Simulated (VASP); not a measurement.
Crystal: Mg32Si13Ge3.

```
Mg Si Ge
1.0
    12.66430    0.00000    0.00000
     0.00000   12.66430    0.00000
     0.00000    0.00000   12.66430
Mg Si Ge
64 26 6
Direct
  0.37493 0.12696 0.12479
  0.37304 0.12405 0.62346
  0.37519 0.62387 0.12330
  0.37760 0.62544 0.62589
  0.87420 0.12384 0.12492
  0.87550 0.12525 0.62623
  0.87479 0.62702 0.12689
  0.87622 0.62785 0.62427
  0.12286 0.37535 0.12450
  0.12367 0.37470 0.62443
  0.12376 0.87606 0.12467
  0.12388 0.87679 0.62414
  0.62585 0.37425 0.12553
  0.62529 0.37620 0.62600
  0.62603 0.87321 0.12367
  0.62472 0.87621 0.62162
  0.12270 0.12626 0.37201
  0.12525 0.12639 0.87390
  0.12728 0.62677 0.37636
  0.12551 0.62395 0.87682
  0.62659 0.12360 0.37342
  0.62695 0.12374 0.87466
  0.62582 0.62401 0.37500
  0.62320 0.62450 0.87525
  0.12436 0.12607 0.12578
  0.12546 0.12198 0.62363
  0.12516 0.62401 0.12589
  0.12529 0.62598 0.62400
  0.62563 0.12553 0.12387
  0.62658 0.12464 0.62286
  0.62361 0.62642 0.12566
  0.62653 0.62463 0.62675
  0.37543 0.37380 0.37699
  0.37435 0.37440 0.87674
  0.37718 0.87501 0.37568
  0.37421 0.87573 0.87623
  0.87528 0.37751 0.37641
  0.87767 0.37559 0.87319
  0.87462 0.87504 0.37580
  0.87592 0.87524 0.87642
  0.37306 0.37752 0.12592
  0.37552 0.37512 0.62378
  0.37479 0.87552 0.12503
  0.37474 0.87432 0.62474
  0.87322 0.37823 0.12542
  0.87718 0.37473 0.62563
  0.87612 0.87674 0.12750
  0.87473 0.87384 0.62708
  0.37577 0.12383 0.37558
  0.37446 0.12177 0.87350
  0.37787 0.62522 0.37753
  0.37542 0.62547 0.87389
  0.87645 0.12876 0.37438
  0.87410 0.12058 0.87374
  0.87255 0.62379 0.37431
  0.87531 0.62711 0.87486
  0.12906 0.37370 0.37353
  0.12442 0.37279 0.87264
  0.12590 0.87692 0.37493
  0.12155 0.87314 0.87596
  0.62494 0.37444 0.37368
  0.62695 0.37496 0.87359
  0.62589 0.87744 0.37500
  0.62528 0.87252 0.87608
  0.99879 0.00108 0.99925
  0.99955 0.99920 0.50201
  0.99857 0.49995 0.50144
  0.50203 0.00020 0.00236
  0.49980 0.99962 0.49961
  0.50181 0.49960 0.99814
  0.49950 0.50058 0.50154
  0.25156 0.25077 0.00053
  0.25044 0.75227 0.50216
  0.74963 0.25047 0.00021
  0.74834 0.25211 0.49900
  0.75020 0.74776 0.00091
  0.75008 0.74852 0.49861
  0.24866 0.99974 0.24986
  0.25103 0.99886 0.75196
  0.24987 0.49989 0.74894
  0.75030 0.99807 0.24916
  0.75063 0.99843 0.75255
  0.75113 0.50283 0.24854
  0.74900 0.50081 0.75233
  0.99752 0.24929 0.24904
  0.00036 0.24826 0.74945
  0.00176 0.75208 0.25196
  0.00000 0.74837 0.74969
  0.49810 0.74841 0.25006
  0.49825 0.75198 0.75165
  0.00228 0.50111 0.99882
  0.25198 0.25082 0.49970
  0.25195 0.74957 0.99786
  0.25185 0.50009 0.24995
  0.49880 0.24727 0.25130
  0.49768 0.25147 0.75272
```

```yaml
Program: VASP 6.6.1
Task: relaxation of volume and atoms at fixed shape
Functional: PBEsol
Potentials_or_basis: VASP PAW PBE potentials, release 64 (Mg, Si, Ge_d)
Cutoff: 550 eV
k_mesh: 1 × 1 × 1, shifted
Occupations: fermi-dirac, width 0.05 eV
Spin: no spin polarisation
```

At the start: pressure 0.0 GPa; volume 21.16 Å³/atom.

**Question.** Where does the relaxation end?

**Answer.** Over 8 steps the energy falls by 2.5 meV/atom; space group P1 (No. 1, to 0.1 Å) before and after.

Step by step:
```tsv
step	energy change (eV)	largest force (eV/Å)	pressure (GPa)	volume (Å³)
1	0.0000	0.4021	0.02	2031.16
2	-0.1252	0.2347	-0.02	2031.78
3	-0.2022	0.1075	-0.06	2032.77
4	-0.2190	0.0692	0.02	2029.54
5	-0.2277	0.0554	0.15	2024.95
6	-0.2340	0.0418	-0.06	2032.52
7	-0.2341	0.0426	-0.05	2032.05
8	-0.2368	0.0222	-0.02	2030.92
```

Final structure:
```
Mg Si Ge
1.0
    12.66380    0.00000    0.00000
     0.00000   12.66380    0.00000
     0.00000    0.00000   12.66380
Mg Si Ge
64 26 6
Direct
  0.37485 0.12480 0.12459
  0.37510 0.12411 0.62536
  0.37598 0.62533 0.12514
  0.37572 0.62537 0.62534
  0.87512 0.12569 0.12490
  0.87472 0.12493 0.62498
  0.87511 0.62608 0.12598
  0.87550 0.62499 0.62485
  0.12508 0.37489 0.12485
  0.12477 0.37495 0.62483
  0.12498 0.87578 0.12565
  0.12470 0.87494 0.62529
  0.62549 0.37517 0.12436
  0.62591 0.37580 0.62519
  0.62535 0.87506 0.12555
  0.62485 0.87493 0.62480
  0.12408 0.12520 0.37423
  0.12523 0.12472 0.87508
  0.12550 0.62614 0.37607
  0.12548 0.62471 0.87419
  0.62579 0.12488 0.37535
  0.62549 0.12437 0.87545
  0.62518 0.62530 0.37541
  0.62538 0.62484 0.87537
  0.12443 0.12546 0.12471
  0.12448 0.12426 0.62498
  0.12490 0.62558 0.12589
  0.12541 0.62507 0.62509
  0.62560 0.12441 0.12433
  0.62519 0.12474 0.62443
  0.62488 0.62465 0.12495
  0.62557 0.62531 0.62528
  0.37605 0.37544 0.37598
  0.37502 0.37513 0.87546
  0.37520 0.87515 0.37514
  0.37551 0.87521 0.87523
  0.87509 0.37593 0.37506
  0.87554 0.37441 0.87464
  0.87532 0.87540 0.37572
  0.87492 0.87497 0.87561
  0.37492 0.37486 0.12453
  0.37501 0.37538 0.62508
  0.37529 0.87531 0.12554
  0.37508 0.87520 0.62543
  0.87411 0.37525 0.12479
  0.87529 0.37520 0.62487
  0.87536 0.87527 0.12562
  0.87476 0.87470 0.62520
  0.37484 0.12391 0.37470
  0.37466 0.12436 0.87560
  0.37576 0.62541 0.37590
  0.37544 0.62453 0.87432
  0.87478 0.12557 0.37480
  0.87505 0.12464 0.87456
  0.87524 0.62542 0.37507
  0.87465 0.62510 0.87483
  0.12422 0.37509 0.37453
  0.12537 0.37413 0.87411
  0.12529 0.87573 0.37544
  0.12454 0.87507 0.87468
  0.62560 0.37539 0.37534
  0.62570 0.37493 0.87517
  0.62509 0.87456 0.37447
  0.62506 0.87470 0.87519
  0.99991 0.00012 0.00015
  0.99980 0.00020 0.50004
  0.00040 0.50041 0.50002
  0.50022 0.99970 0.00030
  0.50035 0.99975 0.49979
  0.50017 0.49987 0.99966
  0.50060 0.50031 0.50067
  0.24996 0.24993 0.99993
  0.25050 0.75056 0.50054
  0.75026 0.24987 0.99954
  0.75035 0.25046 0.50015
  0.75004 0.75011 0.00058
  0.75015 0.75005 0.50001
  0.24978 0.00032 0.24983
  0.24994 0.99974 0.75022
  0.25021 0.49976 0.74965
  0.75048 0.00014 0.25009
  0.74990 0.99964 0.74996
  0.74986 0.50042 0.25006
  0.75050 0.50010 0.75017
  0.99946 0.25058 0.24975
  0.00008 0.24960 0.74969
  0.00042 0.75063 0.25084
  0.99992 0.74992 0.75002
  0.50007 0.75002 0.25009
  0.50040 0.75000 0.75026
  0.00027 0.50032 0.99997
  0.24999 0.24960 0.49982
  0.25007 0.75001 0.00002
  0.25049 0.50026 0.25043
  0.50046 0.24982 0.24979
  0.50020 0.24980 0.75014
```

Caveat: the PAW data sets were made with another functional, which shifts forces and pressure a little.

Run time: the PBEsol cell relaxation behind this (96 atoms in its input) needed 15 min of wall time on 4 MPI ranks of AMD EPYC 9R45 (Zen 5). Command: `mpirun -np 4 vasp_std > vasp.out`. The host was shared with other jobs, which can slow a run.
